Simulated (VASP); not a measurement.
# SnO2 (R3m) in VASP: a series of runs

SnO2 is run at these levels: LDA; tasks: single point.

Program: VASP 6.6.1. These are calculated values, not measurements. Logs are shortened: lines on timing, memory, paths and dates and some standing lists are left out, and cuts for length are marked.

**1. The cell of the first run**

The typed cell holds 12 atoms: a = 5.520 Å, b = 5.520 Å, c = 5.520 Å, α = 66.99°, β = 66.99°, γ = 66.99°.

**2. Single point, LDA (11.39 Å³/atom)**

The input, INCAR:

```
SYSTEM = SnO2
  PREC = Accurate
  ENCUT = 520
  EDIFF = 1E-6
  ISMEAR = 0
  SIGMA = 0.05
  LREAL = .FALSE.
  LASPH = .TRUE.
  NELM = 60
  ALGO = Normal
  ISIF = 2
  LWAVE = .FALSE.
  LCHARG = .FALSE.
  NBANDS = 64
```

The input, KPOINTS:

```
regular mesh
0
G
  6 6 6
  0 0 0
```

The input, POSCAR:

```
SnO2
1.0
    3.0461088717      1.7586717771      4.2537895023
   -3.0461088717      1.7586717771      4.2537895023
    0.0000000000     -3.5173435541      4.2537895024
Sn O
4 8
Direct
    0.8645353782      0.8645353782      0.8645353782
    0.3648691645      0.3648691645      0.8648751974
    0.3648691645      0.8648751974      0.3648691645
    0.8648751974      0.3648691645      0.3648691645
    0.1199116729      0.6196051221      0.6196051221
    0.6196051221      0.1199116729      0.6196051221
    0.6196051221      0.6196051221      0.1199116729
    0.6099370359      0.6099370359      0.6099370359
    0.1198492242      0.1198492242      0.1198492242
    0.1096932183      0.1096932183      0.6100024814
    0.1096932183      0.6100024814      0.1096932183
    0.6100024814      0.1096932183      0.1096932183
```

Potentials or basis: VASP PAW LDA potentials, release 64 (Sn_d, O).

Command:

```sh
$ cat potpaw_LDA.64/Sn_d/POTCAR potpaw_LDA.64/O/POTCAR > POTCAR
$ mpirun -np 1 vasp_std > vasp.out
```

OUTCAR:

```text
SYSTEM = SnO2
   PREC = Accurate
   ENCUT = 520
   EDIFF = 1E-6
   ISMEAR = 0
   LREAL = .FALSE.
   LASPH = .TRUE.
   NELM = 60
   ISIF = 2

 ion  position               nearest neighbor table
   1  0.865  0.865  0.865-   7 2.02   6 2.02   5 2.02  10 2.02  11 2.02  12 2.02   2 3.05   2 3.05
                             3 3.05   4 3.05   3 3.05   4 3.05
   2  0.365  0.365  0.865-  11 2.02  12 2.02   9 2.02   8 2.02   5 2.02   6 2.02   3 3.05   4 3.05
                             1 3.05   1 3.05   4 3.05   3 3.05
   3  0.365  0.865  0.365-  12 2.02  10 2.02   9 2.02   8 2.02   5 2.02   7 2.02   4 3.05   2 3.05
                             1 3.05   1 3.05   4 3.05   2 3.05
   4  0.865  0.365  0.365-  11 2.02  10 2.02   9 2.02   8 2.02   6 2.02   7 2.02   3 3.05   2 3.05
                             1 3.05   1 3.05   3 3.05   2 3.05
   5  0.120  0.620  0.620-   1 2.02   3 2.02   2 2.02
   6  0.620  0.120  0.620-   1 2.02   4 2.02   2 2.02
   7  0.620  0.620  0.120-   1 2.02   3 2.02   4 2.02
   8  0.610  0.610  0.610-   2 2.02   3 2.02   4 2.02
   9  0.120  0.120  0.120-   2 2.02   3 2.02   4 2.02
  10  0.110  0.110  0.610-   3 2.02   4 2.02   1 2.02
  11  0.110  0.610  0.110-   4 2.02   2 2.02   1 2.02
  12  0.610  0.110  0.110-   3 2.02   2 2.02   1 2.02

  LATTYP: Found a trigonal (rhomboedric) cell.
 ALAT       =     5.5196404600
 COS(alpha) =     0.3908850487

  Lattice vectors:

 A1 = (   3.0461088717,   1.7586717771,   4.2537895023)
 A2 = (  -3.0461088717,   1.7586717771,   4.2537895023)
 A3 = (   0.0000000000,  -3.5173435541,   4.2537895024)

Analysis of symmetry for initial positions (statically):
=====================================================================
 Subroutine PRICEL returns:
 Original cell was already a primitive cell.

 Routine SETGRP: Setting up the symmetry group for a
 trigonal (rhombohedral) supercell.

 Subroutine GETGRP returns: Found  6 space group operations
 (whereof  6 operations were pure point group operations)
 out of a pool of 12 trial point group operations.

The static configuration has the point symmetry C_3v.

Analysis of symmetry for dynamics (positions and initial velocities):
=====================================================================
 Subroutine PRICEL returns:
 Original cell was already a primitive cell.

 Routine SETGRP: Setting up the symmetry group for a
 trigonal (rhombohedral) supercell.

 Subroutine GETGRP returns: Found  6 space group operations
 (whereof  6 operations were pure point group operations)
 out of a pool of 12 trial point group operations.

The dynamic configuration has the point symmetry C_3v.

 Subroutine INISYM returns: Found  6 space group operations
 (whereof  6 operations are pure point group operations),
 and found     1 'primitive' translations

----------------------------------------------------------------------------------------

                                     Primitive cell

  volume of cell :     136.7280

  direct lattice vectors                    reciprocal lattice vectors
     3.046108872  1.758671777  4.253789502     0.164143838  0.094768489  0.078361502
    -3.046108872  1.758671777  4.253789502    -0.164143838  0.094768489  0.078361502
     0.000000000 -3.517343554  4.253789502     0.000000000 -0.189536978  0.078361502

  length of vectors
     5.519640460  5.519640460  5.519640460     0.205097028  0.205097028  0.205097028

  position of ions in fractional coordinates (direct lattice)
     0.864535378  0.864535378  0.864535378
     0.364869164  0.364869164  0.864875197
     0.364869164  0.864875197  0.364869164
     0.864875197  0.364869164  0.364869164
     0.119911673  0.619605122  0.619605122
     0.619605122  0.119911673  0.619605122
     0.619605122  0.619605122  0.119911673
     0.609937036  0.609937036  0.609937036
     0.119849224  0.119849224  0.119849224
     0.109693218  0.109693218  0.610002481
     0.109693218  0.610002481  0.109693218
     0.610002481  0.109693218  0.109693218

  ion indices of the primitive-cell ions
   primitive index   ion index
                 1           1
                 2           2
                 3           3
                 4           4
                 5           5
                 6           6
                 7           7
                 8           8
                 9           9
                10          10
                11          11
                12          12

----------------------------------------------------------------------------------------

 KPOINTS: regular mesh

Automatic generation of k-mesh.
 Grid dimensions read from file:
 generate k-points for:    6    6    6

 Generating k-lattice:

  Cartesian coordinates                     Fractional coordinates (reciprocal lattice)
     0.027357306  0.015794748  0.013060250     0.166666667 -0.000000000 -0.000000000
    -0.027357306  0.015794748  0.013060250    -0.000000000  0.166666667 -0.000000000
     0.000000000 -0.031589496  0.013060250     0.000000000  0.000000000  0.166666667

  Length of vectors
     0.034182838  0.034182838  0.034182838

  Shift w.r.t. Gamma in fractional coordinates (k-lattice)
     0.000000000  0.000000000  0.000000000

 Subroutine IBZKPT returns following result:
 ===========================================

 Found     32 irreducible k-points:

 Following reciprocal coordinates:
            Coordinates               Weight
  0.000000  0.000000  0.000000      1.000000
  0.166667  0.000000 -0.000000      6.000000
  0.333333 -0.000000 -0.000000      6.000000
  0.500000 -0.000000 -0.000000      3.000000
  0.166667  0.166667  0.000000      6.000000
  0.333333  0.166667 -0.000000     12.000000
[... 16 lines left out ...]
  0.500000  0.500000  0.166667      6.000000
 -0.333333  0.500000  0.166667     12.000000
 [... further k-points ...]
   k-points           NKPTS =     32   k-points in BZ     NKDIM =     32   number of bands    NBANDS=     64
   number of dos      NEDOS =    301   number of ions     NIONS =     12
   total plane-waves  NPLWV =  74088
   dimension x,y,z NGX =    42 NGY =   42 NGZ =   42
   dimension x,y,z NGXF=    84 NGYF=   84 NGZF=   84
   ions per type =               4   8
   NGX,Y,Z   is equivalent  to a cutoff of  12.65, 12.65, 12.65 a.u.
   NGXF,Y,Z  is equivalent  to a cutoff of  25.30, 25.30, 25.30 a.u.
 SYSTEM =  SnO2
   PREC   = accura    normal or accurate (medium, high low for compatibility)
   ISTART =      0    job   : 0-new  1-cont  2-samecut
   ICHARG =      2    charge: 1-file 2-atom 10-const
   ISPIN  =      1    spin polarized calculation?
   LNONCOLLINEAR =      F non collinear calculations
   LSORBIT =      F    spin-orbit coupling
   LASPH  =      T    aspherical Exc in radial PAW
   ENCUT  =  520.0 eV  38.22 Ry    6.18 a.u.  10.26 10.26 10.26*2*pi/ulx,y,z
   NELM   =     60;   NELMIN=  2; NELMDL= -5     # of ELM steps
   EDIFF  = 0.1E-05   stopping-criterion for ELM
   LREAL  =      F    real-space projection
   EDIFFG = 0.1E-04   stopping-criterion for IOM
   NSW    =      0    number of steps for IOM
   IBRION =     -1    ionic relax: 0-MD 1-quasi-New 2-CG
   NFREE  =      0    steps in history (QN), initial steepest desc. (CG)
   ISIF   =      2    stress and relaxation
   ISYM   =      2    0-nonsym 1-usesym 2-fastsym
   POTIM  = 0.5000    time-step for ionic-motion
   TEBEG  =    0.0;   TEEND  =   0.0 temperature during run
   PSTRESS=    0.0 pullay stress
   NELECT =     104.0000    total number of electrons
   NUPDOWN=      -1.0000    fix difference up-down
   EMIN   =  10.00;   EMAX   =-10.00  energy-range for DOS
   EFERMI =   0.00;   METHOD = LEGACY
   ISMEAR =     0;   SIGMA  =   0.05  broadening in eV -4-tet -1-fermi 0-gaus
   EFERMI_NEDOS =   21; number of points for ismear=-14 and -15
   IALGO  =     38    algorithm
   IMIX   =      4    mixing-type and parameters
     AMIX     =   0.40;   BMIX     =  1.00
     AMIX_MAG =   1.60;   BMIX_MAG =  1.00
  volume/ion in A,a.u.               =      11.39        76.89
  Fermi-wavevector in a.u.,A,eV,Ry     =   1.494400  2.824006 30.384948  2.233231
  Thomas-Fermi vector in A             =   2.606677
   LORBIT       =      0    0 simple, 1 ext, 2 COOP (PROOUT), +10 PAW based schemes
   GGA     = CA    functional components
   LHFCALC =     F    Hartree Fock is set to
   AEXX    =    0.0000 exact exchange contribution
   IVDW    =     0    specifies the selected vdW correction
   LEPSILON=     F    determine dielectric tensor
   LRPA    =     F    only Hartree local field effects (RPA)
 non-spin polarized calculation
 Gauss-broadening in eV      SIGMA  =   0.05
  energy-cutoff  :      520.00
  volume of cell :      136.73
 maximum number of plane-waves:      3706
 NGX is ok and might be reduce to    42

 number of electron     104.0000030 magnetization

 Free energy of the ion-electron system (eV)
  ---------------------------------------------------
  ext. energy  EPLUGINS =         0.00000000
  ---------------------------------------------------
  free energy    TOTEN  =       -81.02145257 eV

  energy without entropy =      -81.02145257  energy(sigma->0) =      -81.02145257

 E-fermi :   6.2851     XC(G=0): -11.9607

 val. band max:        5.9889160945   @ k =   0.0000   0.0000   0.0000
 cond. band min:       8.6980089226   @ k =   0.0000   0.0000   0.0000
 fundamental gap:      2.7090928281
 Fermi energy:         6.2851134087

 k-point     1 :       0.0000    0.0000    0.0000
  band No.  band energies     occupation
      1     -15.1082      2.00000
      2     -15.1081      2.00000
      3     -15.1081      2.00000
      4     -14.3916      2.00000
      5     -13.8234      2.00000
      6     -13.8234      2.00000
[... 1597 lines left out ...]
     63      16.4992      0.00000
     64      16.8942      0.00000

 [... further k-points ...]

------------------------ aborting loop because EDIFF is reached ----------------------------------------

  FORCE on cell =-STRESS in cart. coord.  units (eV):
  Direction    XX          YY          ZZ          XY          YZ          ZX
  --------------------------------------------------------------------------------------
  -------------------------------------------------------------------------------------
  Total       26.2423378     26.2423378      8.1397720      0.0000000     -0.0000000      0.0000000
  in kB      307.5074505    307.5074505     95.3817666      0.0000000     -0.0000000      0.0000000
  external PRESSURE =     236.7988892 kB  Pullay stress =       0.0000000 kB

 VOLUME and BASIS-vectors are now :
 -----------------------------------------------------------------------------
  energy-cutoff  :      520.00
  volume of cell :      136.73
      direct lattice vectors                 reciprocal lattice vectors
     3.046108872  1.758671777  4.253789502     0.164143838  0.094768489  0.078361502
    -3.046108872  1.758671777  4.253789502    -0.164143838  0.094768489  0.078361502
     0.000000000 -3.517343554  4.253789502     0.000000000 -0.189536978  0.078361502

 POSITION                                       TOTAL-FORCE (eV/Angst)
 -----------------------------------------------------------------------------------
      0.00000      0.00000     11.03265         0.000000      0.000000      0.002247
      0.00000     -1.75869      6.78315         0.000000      0.002720     -0.001031
     -1.52307      0.87935      6.78315         0.002356     -0.001360     -0.001031
      1.52307      0.87935      6.78315        -0.002356     -0.001360     -0.001031
     -1.52212     -0.87880      5.78142         0.003293      0.001901     -0.834570
      1.52212     -0.87880      5.78142        -0.003293      0.001901     -0.834570
      0.00000      1.75759      5.78142         0.000000     -0.003803     -0.834570
      0.00000      0.00000      7.78363         0.000000      0.000000      0.832226
      0.00000      0.00000      1.52944         0.000000     -0.000000     -0.839999
      0.00000     -1.75976      3.52805         0.000000     -0.003633      0.837444
     -1.52400      0.87988      3.52805        -0.003146      0.001817      0.837444
      1.52400      0.87988      3.52805         0.003146      0.001817      0.837444
 -----------------------------------------------------------------------------------
    total drift:                                0.000000     -0.000001     -0.001114

  FREE ENERGIE OF THE ION-ELECTRON SYSTEM (eV)
  ---------------------------------------------------
  free  energy   TOTEN  =       -81.0214525742 eV

  energy  without entropy=      -81.0214525742  energy(sigma->0) =      -81.02145257
```

Run time: 4.1 min. Hardware: 1 thread of Intel Xeon 8481C, shared host; peak memory 0.34 GiB.

Results:

```yaml
Free_energy: -81.0215 eV
Pressure: 23.7 GPa
Largest_force: 0.840 eV/Å
Band_gap_on_the_k_mesh: 2.71 eV
```

Forces in eV/Å, atoms in the order of the input:
```
Sn   0.000  0.000  0.002
Sn   0.000  0.003 -0.001
Sn   0.002 -0.001 -0.001
Sn  -0.002 -0.001 -0.001
O    0.003  0.002 -0.835
O   -0.003  0.002 -0.835
O    0.000 -0.004 -0.835
O    0.000  0.000  0.832
O    0.000  0.000 -0.840
O    0.000 -0.004  0.837
O   -0.003  0.002  0.837
O    0.003  0.002  0.837
```

Levels at points of the mesh, in eV from the valence-band top:
| k point | band 48 | band 49 | band 50 | band 51 | band 52 | band 53 | band 54 | band 55 | band 56 | band 57 |
| --- | --- | --- | --- | --- | --- | --- | --- | --- | --- | --- |
| (0.00, 0.00, 0.00) | -0.48 | -0.11 | 0.00 | 0.00 | 0.00 | 2.71 | 5.89 | 5.89 | 5.89 | 5.94 |
| (0.50, 0.00, 0.00) | -0.68 | -0.50 | -0.50 | -0.11 | -0.10 | 5.38 | 5.38 | 7.01 | 7.01 | 7.45 |
| (0.50, 0.50, 0.00) | -0.79 | -0.79 | -0.79 | -0.16 | -0.16 | 5.81 | 5.81 | 7.03 | 7.03 | 8.36 |
| (0.50, 0.50, 0.50) | -0.90 | -0.90 | -0.90 | -0.85 | -0.85 | 4.60 | 6.41 | 6.63 | 6.63 | 6.63 |

Caveat: the stress differs along the axes, from 10 to 31 GPa; spin-orbit coupling is left out, which moves the levels of the heavy elements.

[end of part 1 of 2]
